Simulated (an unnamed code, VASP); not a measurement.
# Sb in VASP and in the unnamed code

```
CELL_PARAMETERS angstrom
2.08335 1.20282 3.98961
-2.08335 1.20282 3.98961
0.00000 -2.40564 3.98961
ATOMIC_POSITIONS crystal
Sb 0.23364 0.23364 0.23364
Sb 0.76636 0.76636 0.76636
```

Alike in both runs: task single point; functional PBE; dispersion D3(BJ); k mesh 15 × 15 × 15; occupations gaussian, width 0.15 eV; no spin polarisation.

```csv
,VASP,unnamed code
version,VASP 6.6.1,unnamed code
potentials or method,"VASP PAW PBE potentials, release 64 (Sb_d_GW)","scalar-relativistic, plane waves, PAW"
plane-wave cutoff (eV),500,420
valence electrons in the cell,30,30
```

```tsv
	VASP	unnamed code	unnamed code less VASP
gap on the k mesh at the Fermi level (eV)	none	none	-
pressure (GPa)	0.9	0.9	+0.01
traceless stress, the component that is largest in VASP (GPa)	-1.79	-1.78	+0.009
rms of the force components (eV/Å)	0.084	0.086	+0.0021
```

Atom by atom the forces differ by 0.002 eV/Å (rms over components). A gap of «none» marks a metal or a gap that the smearing closes.

Neither program's run includes spin-orbit coupling.

Time and hardware:

|  | VASP | unnamed code |
| --- | --- | --- |
| wall time | not given | 21 s |
| run on | 1 core | 1 thread |
| processor | Intel Xeon Platinum 8259CL (Skylake/Cascade Lake) | not recorded |
| launch command | `mpirun -np 1 vasp_std > vasp.out` | `dft run input.yaml --threads 1 --pin off --max-ram 1228MiB --backend cpu --events-out ev --progress --plain --runs-dir out` |

Each run was timed once on a host shared with other jobs, which can slow it. A time includes anything else that the run computed. The unnamed code was a development build. These times show the scale of the cost.
